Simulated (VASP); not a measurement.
# K16Li (a cell with a defect) in VASP: single point with PBE+D3(BJ)

Aim: the single point of K16Li (a cell with a defect) with PBE+D3(BJ).

Everything below comes from runs of VASP 6.6.1. Logs are shortened: lines on timing, memory, paths and dates and some standing lists are left out, and cuts for length are marked.

### 1 The cell of the first run

The cell holds a defect, 17 atoms: a = 10.460 Å, b = 10.460 Å, c = 10.460 Å, α = 90.00°, β = 90.00°, γ = 90.00°.

### 2 Single point, PBE+D3(BJ)

File INCAR:

```
SYSTEM = K16Li
  PREC = Accurate
  ENCUT = 520
  EDIFF = 1E-6
  ISMEAR = -1
  SIGMA = 0.05
  LREAL = Auto
  LASPH = .True.
  NELM = 100
  ALGO = Normal
  ISIF = 2
  LWAVE = .False.
  LCHARG = .False.
  GGA = PE
  IVDW = 12
  NBANDS = 88
```

File KPOINTS:

```
regular mesh
0
Gamma
  2 2 2
  0 0 0
```

File POSCAR:

```
K16Li
1.0
   10.4600000000      0.0000000000      0.0000000000
    0.0000000000     10.4600000000      0.0000000000
    0.0000000000      0.0000000000     10.4600000000
K Li
16 1
Direct
    0.0341855641      0.0003804971      0.0094289675
    0.4660035373     -0.0000064054      0.0391659656
    0.0143736138      0.5003463671     -0.0405966539
   -0.0594474187      0.0010991396      0.5415001912
    0.2487847992      0.3009434034      0.2501968451
    0.4940632887      0.5008155832     -0.0131138623
    0.5225437859      0.0003733270      0.4723423518
    0.7812045889      0.2512896750      0.2360738050
   -0.0197820268      0.4997434990      0.5211267686
    0.2482994264      0.6997994264      0.2509242830
    0.2584220841      0.2295614723      0.7075687380
    0.5324144359      0.5001751434      0.4981205545
    0.7815774379      0.7495581262      0.2366764818
    0.7271961759      0.2349623327      0.7831331740
    0.2579074570      0.7712781071      0.7070191205
    0.7278867113      0.7657465583      0.7823694073
    0.1969807839      0.0008612811      0.3538060229
```

Potentials or basis: VASP PAW PBE potentials, release 64 (K_sv, Li_sv).

The run is started by

```console
> cat potpaw_PBE.64/K_sv/POTCAR potpaw_PBE.64/Li_sv/POTCAR > POTCAR
> mpirun -np 1 vasp_std > vasp.out
```

OUTCAR:

```text
SYSTEM = K16Li
   PREC = Accurate
   ENCUT = 520
   EDIFF = 1E-6
   ISMEAR = -1
   LREAL = Auto
   LASPH = .True.
   NELM = 100
   ISIF = 2
   GGA = PE
   IVDW = 12
 IVDW          = 12

 ion  position               nearest neighbor table
   1  0.034  0.000  0.009-
   2  0.466  1.000  0.039-
   3  0.014  0.500  0.959-
   4  0.941  0.001  0.542-
   5  0.249  0.301  0.250-
   6  0.494  0.501  0.987-
[... 9 lines left out ...]
  16  0.728  0.766  0.782-
  17  0.197  0.001  0.354-

  LATTYP: Found a simple cubic cell.
 ALAT       =    10.4600000000

  Lattice vectors:

 A1 = (  10.4600000000,   0.0000000000,   0.0000000000)
 A2 = (   0.0000000000,  10.4600000000,   0.0000000000)
 A3 = (   0.0000000000,   0.0000000000,  10.4600000000)

Analysis of symmetry for initial positions (statically):
=====================================================================
 Subroutine PRICEL returns:
 Original cell was already a primitive cell.

 Routine SETGRP: Setting up the symmetry group for a
 simple cubic supercell.

 Subroutine GETGRP returns: Found  1 space group operations
 (whereof  1 operations were pure point group operations)
 out of a pool of 48 trial point group operations.

The static configuration has the point symmetry C_1 .

Analysis of symmetry for dynamics (positions and initial velocities):
=====================================================================
 Subroutine PRICEL returns:
 Original cell was already a primitive cell.

 Routine SETGRP: Setting up the symmetry group for a
 simple cubic supercell.

 Subroutine GETGRP returns: Found  1 space group operations
 (whereof  1 operations were pure point group operations)
 out of a pool of 48 trial point group operations.

The dynamic configuration has the point symmetry C_1 .

 Subroutine INISYM returns: Found  1 space group operations
 (whereof  1 operations are pure point group operations),
 and found     1 'primitive' translations

----------------------------------------------------------------------------------------

                                     Primitive cell

  volume of cell :    1144.4453

  direct lattice vectors                    reciprocal lattice vectors
    10.460000000  0.000000000  0.000000000     0.095602294  0.000000000  0.000000000
     0.000000000 10.460000000  0.000000000     0.000000000  0.095602294  0.000000000
     0.000000000  0.000000000 10.460000000     0.000000000  0.000000000  0.095602294

  length of vectors
    10.460000000 10.460000000 10.460000000     0.095602294  0.095602294  0.095602294

  position of ions in fractional coordinates (direct lattice)
     0.034185564  0.000380497  0.009428967
     0.466003537  0.999993595  0.039165966
     0.014373614  0.500346367  0.959403346
     0.940552581  0.001099140  0.541500191
     0.248784799  0.300943403  0.250196845
     0.494063289  0.500815583  0.986886138
[... 9 lines left out ...]
     0.727886711  0.765746558  0.782369407
     0.196980784  0.000861281  0.353806023

  ion indices of the primitive-cell ions
   primitive index   ion index
                 1           1
                 2           2
                 3           3
                 4           4
                 5           5
                 6           6
[... 9 lines left out ...]
                16          16
                17          17

----------------------------------------------------------------------------------------

 KPOINTS: regular mesh

Automatic generation of k-mesh.
 Grid dimensions read from file:
 generate k-points for:    2    2    2

 Generating k-lattice:

  Cartesian coordinates                     Fractional coordinates (reciprocal lattice)
     0.047801147  0.000000000  0.000000000     0.500000000  0.000000000  0.000000000
     0.000000000  0.047801147  0.000000000     0.000000000  0.500000000  0.000000000
     0.000000000  0.000000000  0.047801147     0.000000000  0.000000000  0.500000000

  Length of vectors
     0.047801147  0.047801147  0.047801147

  Shift w.r.t. Gamma in fractional coordinates (k-lattice)
     0.000000000  0.000000000  0.000000000

 Subroutine IBZKPT returns following result:
 ===========================================

 Found      8 irreducible k-points:

 Following reciprocal coordinates:
            Coordinates               Weight
  0.000000  0.000000  0.000000      1.000000
  0.500000  0.000000  0.000000      1.000000
  0.000000  0.500000  0.000000      1.000000
  0.000000  0.000000  0.500000      1.000000
  0.500000  0.500000  0.000000      1.000000
  0.000000  0.500000  0.500000      1.000000
  0.500000  0.000000  0.500000      1.000000
  0.500000  0.500000  0.500000      1.000000
   k-points           NKPTS =      8   k-points in BZ     NKDIM =      8   number of bands    NBANDS=     88
   number of dos      NEDOS =    301   number of ions     NIONS =     17
   total plane-waves  NPLWV = 512000
   dimension x,y,z NGX =    80 NGY =   80 NGZ =   80
   dimension x,y,z NGXF=   160 NGYF=  160 NGZF=  160
   ions per type =              16   1
   NGX,Y,Z   is equivalent  to a cutoff of  12.71, 12.71, 12.71 a.u.
   NGXF,Y,Z  is equivalent  to a cutoff of  25.43, 25.43, 25.43 a.u.
 SYSTEM =  K16Li
   PREC   = accura    normal or accurate (medium, high low for compatibility)
   ISTART =      0    job   : 0-new  1-cont  2-samecut
   ICHARG =      2    charge: 1-file 2-atom 10-const
   ISPIN  =      1    spin polarized calculation?
   LNONCOLLINEAR =      F non collinear calculations
   LSORBIT =      F    spin-orbit coupling
   LASPH  =      T    aspherical Exc in radial PAW
   ENCUT  =  520.0 eV  38.22 Ry    6.18 a.u.  19.45 19.45 19.45*2*pi/ulx,y,z
   NELM   =    100;   NELMIN=  2; NELMDL= -5     # of ELM steps
   EDIFF  = 0.1E-05   stopping-criterion for ELM
   LREAL  =      T    real-space projection
   EDIFFG = 0.1E-04   stopping-criterion for IOM
   NSW    =      0    number of steps for IOM
[... 5 lines left out ...]
   TEBEG  =    0.0;   TEEND  =   0.0 temperature during run
   PSTRESS=    0.0 pullay stress
   NELECT =     147.0000    total number of electrons
   NUPDOWN=      -1.0000    fix difference up-down
   EMIN   =  10.00;   EMAX   =-10.00  energy-range for DOS
   EFERMI =   0.00;   METHOD = LEGACY
   ISMEAR =    -1;   SIGMA  =   0.05  broadening in eV -4-tet -1-fermi 0-gaus
   EFERMI_NEDOS =   21; number of points for ismear=-14 and -15
   IALGO  =     38    algorithm
   IMIX   =      4    mixing-type and parameters
     AMIX     =   0.40;   BMIX     =  1.00
     AMIX_MAG =   1.60;   BMIX_MAG =  1.00
  volume/ion in A,a.u.               =      67.32       454.30
  Fermi-wavevector in a.u.,A,eV,Ry     =   0.826004  1.560922  9.283023  0.682283
  Thomas-Fermi vector in A             =   1.937961
   LORBIT       =      0    0 simple, 1 ext, 2 COOP (PROOUT), +10 PAW based schemes
   GGA     = PE    functional components
   LHFCALC =     F    Hartree Fock is set to
   AEXX    =    0.0000 exact exchange contribution
   IVDW    =    12    specifies the selected vdW correction
   LEPSILON=     F    determine dielectric tensor
   LRPA    =     F    only Hartree local field effects (RPA)
 non-spin polarized calculation
  energy-cutoff  :      520.00
  volume of cell :     1144.45
 maximum number of plane-waves:     31031
 NGX is ok and might be reduce to    80

 number of electron     147.0000003 magnetization

 Free energy of the ion-electron system (eV)
  ---------------------------------------------------
  ext. energy  EPLUGINS =         0.00000000
  ---------------------------------------------------
  free energy    TOTEN  =       -17.94425397 eV

  energy without entropy =      -17.79389948  energy(sigma->0) =      -17.86907672

 E-fermi :  -0.1220     XC(G=0):  -5.7866

 val. band max:       -0.1389282000   @ k =   0.0000   0.5000   0.5000
 cond. band min:      -0.1185774044   @ k =   0.0000   0.5000   0.5000
 fundamental gap:      0.0203507956
 Fermi energy:        -0.1220054721

 k-point     1 :       0.0000    0.0000    0.0000
  band No.  band energies     occupation
      1     -47.7017      2.00000
      2     -32.2100      2.00000
      3     -32.1839      2.00000
      4     -32.1830      2.00000
      5     -32.1720      2.00000
      6     -32.1630      2.00000
[... 77 lines left out ...]
     84       0.6986      0.00000
     85       1.3052      0.00000

 k-point     2 :       0.5000    0.0000    0.0000
  band No.  band energies     occupation
      1     -47.7016      2.00000
      2     -32.2100      2.00000
      3     -32.1839      2.00000
      4     -32.1830      2.00000
      5     -32.1720      2.00000
      6     -32.1630      2.00000
[... 77 lines left out ...]
     84       0.8644      0.00000
     85       0.8886      0.00000

 k-point     3 :       0.0000    0.5000    0.0000
  band No.  band energies     occupation
      1     -47.7016      2.00000
      2     -32.2100      2.00000
      3     -32.1839      2.00000
      4     -32.1831      2.00000
      5     -32.1720      2.00000
      6     -32.1630      2.00000
[... 77 lines left out ...]
     84       0.8613      0.00000
     85       0.8936      0.00000

 k-point     4 :       0.0000    0.0000    0.5000
  band No.  band energies     occupation
      1     -47.7016      2.00000
      2     -32.2100      2.00000
      3     -32.1839      2.00000
      4     -32.1830      2.00000
      5     -32.1720      2.00000
      6     -32.1630      2.00000
[... 77 lines left out ...]
     84       0.8736      0.00000
     85       0.8997      0.00000

 k-point     5 :       0.5000    0.5000    0.0000
  band No.  band energies     occupation
      1     -47.7016      2.00000
      2     -32.2100      2.00000
      3     -32.1839      2.00000
      4     -32.1831      2.00000
      5     -32.1720      2.00000
      6     -32.1630      2.00000
[... 77 lines left out ...]
     84       1.1061      0.00000
     85       1.1550      0.00000

 k-point     6 :       0.0000    0.5000    0.5000
  band No.  band energies     occupation
      1     -47.7016      2.00000
      2     -32.2100      2.00000
      3     -32.1839      2.00000
      4     -32.1831      2.00000
      5     -32.1720      2.00000
      6     -32.1630      2.00000
[... 77 lines left out ...]
     84       1.1349      0.00000
     85       1.1740      0.00000

 k-point     7 :       0.5000    0.0000    0.5000
  band No.  band energies     occupation
      1     -47.7016      2.00000
      2     -32.2100      2.00000
      3     -32.1839      2.00000
      4     -32.1830      2.00000
      5     -32.1720      2.00000
      6     -32.1630      2.00000
[... 77 lines left out ...]
     84       1.1695      0.00000
     85       1.2100      0.00000

 k-point     8 :       0.5000    0.5000    0.5000
  band No.  band energies     occupation
      1     -47.7016      2.00000
      2     -32.2100      2.00000
      3     -32.1839      2.00000
      4     -32.1831      2.00000
      5     -32.1720      2.00000
      6     -32.1630      2.00000
[... 77 lines left out ...]
     84       1.2426      0.00000
     85       1.2747      0.00000
 [bands above 85 left out]

------------------------ aborting loop because EDIFF is reached ----------------------------------------

 Edisp (eV)   -2.01885

 E8    (eV) :    -1.0771

  FORCE on cell =-STRESS in cart. coord.  units (eV):
  Direction    XX          YY          ZZ          XY          YZ          ZX
  --------------------------------------------------------------------------------------
  -------------------------------------------------------------------------------------
  Total       0.03682     0.13767    -0.53364     0.00190    -0.01370    -0.84195
  in kB       0.05155     0.19273    -0.74707     0.00267    -0.01918    -1.17869
  external pressure =       -0.17 kB  Pullay stress =        0.00 kB

 VOLUME and BASIS-vectors are now :
 -----------------------------------------------------------------------------
  energy-cutoff  :      520.00
  volume of cell :     1144.45
      direct lattice vectors                 reciprocal lattice vectors
    10.460000000  0.000000000  0.000000000     0.095602294  0.000000000  0.000000000
     0.000000000 10.460000000  0.000000000     0.000000000  0.095602294  0.000000000
     0.000000000  0.000000000 10.460000000     0.000000000  0.000000000  0.095602294

 POSITION                                       TOTAL-FORCE (eV/Angst)
 -----------------------------------------------------------------------------------
      0.35758      0.00398      0.09863         0.000390     -0.000383      0.003212
      4.87440     10.45993      0.40968        -0.007861     -0.000054     -0.000213
      0.15035      5.23362     10.03536         0.002128      0.002429      0.003779
      9.83818      0.01150      5.66409        -0.006548      0.002109     -0.004019
      2.60229      3.14787      2.61706         0.005411     -0.016392     -0.000822
      5.16790      5.23853     10.32283        -0.007697      0.001385     -0.001725
[... 9 lines left out ...]
      7.61370      8.00971      8.18358         0.003147      0.001343      0.000533
      2.06042      0.00901      3.70081         0.013359     -0.002260     -0.002685
 -----------------------------------------------------------------------------------
    total drift:                                0.022219     -0.006213      0.001243

  FREE ENERGIE OF THE ION-ELECTRON SYSTEM (eV)
  ---------------------------------------------------
  free  energy   TOTEN  =       -19.9631015037 eV

  energy  without entropy=      -19.8127470133  energy(sigma->0) =      -19.88792426
```

Run time: 31 min. Hardware: 1 thread of Intel Xeon 8481C, shared host; peak memory 1.2 GiB.

Results:

```yaml
Free_energy: -19.9631 eV
Largest_force: 0.017 eV/Å
Band_gap_on_the_k_mesh: zero (an odd number of electrons rules out a gap without spin polarisation)
Dispersion_energy_per_atom: -0.119 eV
```

Forces on the atoms (eV/Å):
```
K    0.000  0.000  0.003
K   -0.008  0.000  0.000
K    0.002  0.002  0.004
K   -0.007  0.002 -0.004
K    0.005 -0.016 -0.001
K   -0.008  0.001 -0.002
K    0.000  0.000  0.006
K   -0.004  0.008 -0.001
K    0.003  0.001  0.000
K    0.005  0.015 -0.005
K   -0.004  0.000 -0.001
K    0.002 -0.001  0.001
K   -0.005 -0.007  0.001
K    0.003  0.000 -0.001
K   -0.002 -0.005  0.002
K    0.003  0.001  0.001
Li   0.013 -0.002 -0.003
```

Caveat: the cutoff is under 1.25 times the usual one of these potentials, so pressure, stress and relaxed cells hold a basis-set (Pulay) error.

The gap in the log of VASP goes by the Fermi energy; the results here count the filled bands.